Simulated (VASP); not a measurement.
Sc2BSb3:

```
Sc B Sb
1.0
     6.08000   -3.49500    0.00000
     6.08000    3.49500    0.00000
     0.00000    0.00000    6.04000
Sc B Sb
4 2 6
Cartesian
  8.1958 -1.0835 3.0200
  8.1958 1.0834 0.0000
  3.9642 1.0834 0.0000
  3.9642 -1.0835 3.0200
  6.0800 2.3067 2.9596
  6.0800 -2.3067 5.9796
  4.3168 1.3421 2.4824
  7.8432 1.3421 2.4824
  6.0800 -2.6981 2.1442
  4.3168 -1.3421 5.5024
  7.8432 -1.3421 5.5024
  6.0800 2.6981 5.1642
```

* Program: VASP 6.6.1
* Task: relaxation of cell and atoms
* Functional: PBE
* Potentials or basis: VASP PAW PBE potentials, release 64 (Sc_sv, B, Sb)
* Cutoff: 600 eV
* k mesh: 3 × 3 × 3
* Occupations: gaussian, width 0.2 eV
* Spin: no spin polarisation

At the start: pressure 31.3 GPa; volume 21.39 Å³/atom.

Question: Where does the relaxation end?

Answer: Over 24 steps the energy falls by 795.5 meV/atom and the volume is 26.80 Å³/atom (+25.3 %); space group Cmc2_1 (No. 36, to 0.1 Å) before and after.

The path:
```tsv
step	energy change (eV)	largest force (eV/Å)	pressure (GPa)	volume (Å³)
1	0.0000	2.2925	31.28	256.70
2	-5.0297	0.5403	-8.15	444.60
3	-7.9290	0.8845	-0.97	353.34
4	-7.9307	0.8975	-0.64	351.21
5	-8.2156	0.7114	-0.53	347.87
6	-8.7176	0.5301	0.30	337.89
7	-8.7428	0.6513	0.79	334.51
8	-8.9476	0.6949	-0.47	339.12
9	-8.9779	0.8385	-1.00	341.54
10	-9.1775	0.4979	-0.08	332.75
11	-9.1923	0.4198	0.32	329.62
12	-9.3126	0.5896	-0.23	330.66
13	-9.3190	0.6451	-0.35	330.94
14	-9.3931	0.2982	0.17	327.05
15	-9.3963	0.2715	0.31	326.06
16	-9.4403	0.2485	-0.28	328.41
17	-9.4564	0.2455	-0.91	331.02
18	-9.4818	0.2382	-0.65	328.83
19	-9.5093	0.2493	-0.03	323.89
20	-9.5098	0.2549	0.06	323.15
21	-9.5227	0.1709	0.06	322.72
22	-9.5396	0.0971	0.06	321.56
23	-9.5398	0.1190	0.06	321.41
24	-9.5461	0.0775	-0.07	321.61
```

Final structure:
```cif
data_structure
_symmetry_space_group_name_H-M 'P 1'
_symmetry_Int_Tables_number 1
_cell_length_a 8.0862
_cell_length_b 8.0862
_cell_length_c 5.9001
_cell_angle_alpha 90.000
_cell_angle_beta 90.000
_cell_angle_gamma 56.476
_cell_volume 321.61
loop_
_atom_site_label
_atom_site_type_symbol
_atom_site_fract_x
_atom_site_fract_y
_atom_site_fract_z
_atom_site_occupancy
Sc1 Sc 0.83407 0.50487 0.42090 1
Sc2 Sc 0.50487 0.83407 0.92090 1
Sc3 Sc 0.16593 0.49513 0.92090 1
Sc4 Sc 0.49513 0.16593 0.42090 1
B1 B 0.14880 0.85120 0.54343 1
B2 B 0.85120 0.14880 0.04343 1
Sb1 Sb 0.15038 0.57581 0.42354 1
Sb2 Sb 0.42419 0.84962 0.42354 1
Sb3 Sb 0.86366 0.13634 0.43469 1
Sb4 Sb 0.57581 0.15038 0.92354 1
Sb5 Sb 0.84962 0.42419 0.92354 1
Sb6 Sb 0.13634 0.86366 0.93469 1
```

Caveat: the volume moved by over 15 % at a fixed basis, so the end points are rough; the relaxation stopped at a loose force limit of 0.08 eV/Å, so its end isn't a converged minimum.

Time and hardware: the PBE cell relaxation behind this (12 atoms in its input) took 25 min (wall time) on one MPI rank of Intel Xeon 6975P-C (Granite Rapids). Launch command: `mpirun -np 1 vasp_std > vasp.out`. The host was shared with other jobs, which can slow a run.
